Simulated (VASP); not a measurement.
Wanted: the native input for a VASP 6.6.1 run.

| Property | Result |
| --- | --- |
| Task | relaxation of cell and atoms |
| Functional | LDA |
| Potentials or basis | VASP PAW LDA potentials, release 64 (Se, Be) |
| Cutoff | 380 eV |
| k mesh | 6 × 6 × 6 |
| Occupations | gaussian, width 0.03 eV |
| Spin | no spin polarisation |
| Tolerance level | standard |
| Purpose | cell |
| Passes | 2 |
| Further INCAR settings | ALGO = Normal; EDIFF = 1e-06 |

Crystal: BeSe.

```
CELL_PARAMETERS angstrom
0.00000 2.56010 2.56010
2.56010 0.00000 2.56010
2.56010 2.56010 0.00000
ATOMIC_POSITIONS crystal
Se 0.75000 0.75000 0.75000
Be 0.00000 0.00000 0.00000
```

These files were run (other wordings do the same):

POSCAR

```
BeSe
1.0
    0.0000000000      2.5601006423      2.5601006423
    2.5601006423      0.0000000000      2.5601006423
    2.5601006423      2.5601006423      0.0000000000
Se Be
1 1
Direct
    0.7500000000      0.7500000000      0.7500000000
    0.0000000000      0.0000000000      0.0000000000
```

INCAR.step1

```
SYSTEM = BeSe
GGA = CA ; ISMEAR = 0
SIGMA = 0.03 ; LWAVE = .False.
LCHARG = .False. ; NSW = 80
PREC = Accurate ; LASPH = .True.
LREAL = .False. ; ALGO = Normal
EDIFF = 1E-6 ; NELM = 120
GGA_COMPAT = .False. ; IBRION = 2
ISIF = 3 ; EDIFFG = -0.005
NELMIN = 4 ; ENCUT = 380
EFERMI = MIDGAP ; POTIM = 0.5
```

INCAR.step3

```
SYSTEM = BeSe
GGA = CA ; ISMEAR = 0
SIGMA = 0.03 ; LWAVE = .False.
LCHARG = .False. ; PREC = Accurate
LASPH = .True. ; LREAL = .False.
ALGO = Normal ; EDIFF = 1E-6
NELM = 120 ; GGA_COMPAT = .False.
ISIF = 2 ; ENCUT = 380
EFERMI = MIDGAP
```

KPOINTS

```
Automatic mesh
0
Gamma
  6 6 6
  0 0 0
```

Potentials or basis: VASP PAW LDA potentials, release 64 (Se, Be).

Run with:

```bash
$ cat potpaw_LDA.64/Se/POTCAR potpaw_LDA.64/Be/POTCAR > POTCAR
$ cp INCAR.step1 INCAR
$ cp POSCAR.step1 POSCAR
$ mpirun -np 1 vasp_std > vasp.out
$ cp CONTCAR POSCAR
$ mpirun -np 1 vasp_std > vasp.out
$ cp CONTCAR POSCAR
$ cp INCAR.step3 INCAR
$ mpirun -np 1 vasp_std > vasp.out
```

Results of the run:

- Relaxed volume: 16.46 Å³/atom
- Relaxed cell: a = 3.598 Å, b = 3.598 Å, c = 3.598 Å, α = 60.00°, β = 60.00°, γ = 60.00°
- Space group after relaxing (to 0.1 Å): F-43m (No. 216)
- Energy gained by relaxing: 1.4 meV/atom
- Ionic steps: 4
- Pressure after relaxing: 0.0 GPa
- Band gap on the k mesh: 2.40 eV (least direct gap 4.44 eV)

Wall time 9.8 s on 1 thread of AMD EPYC 7R13 Processor (Zen 3), on a shared host, peak memory 0.09 GiB.
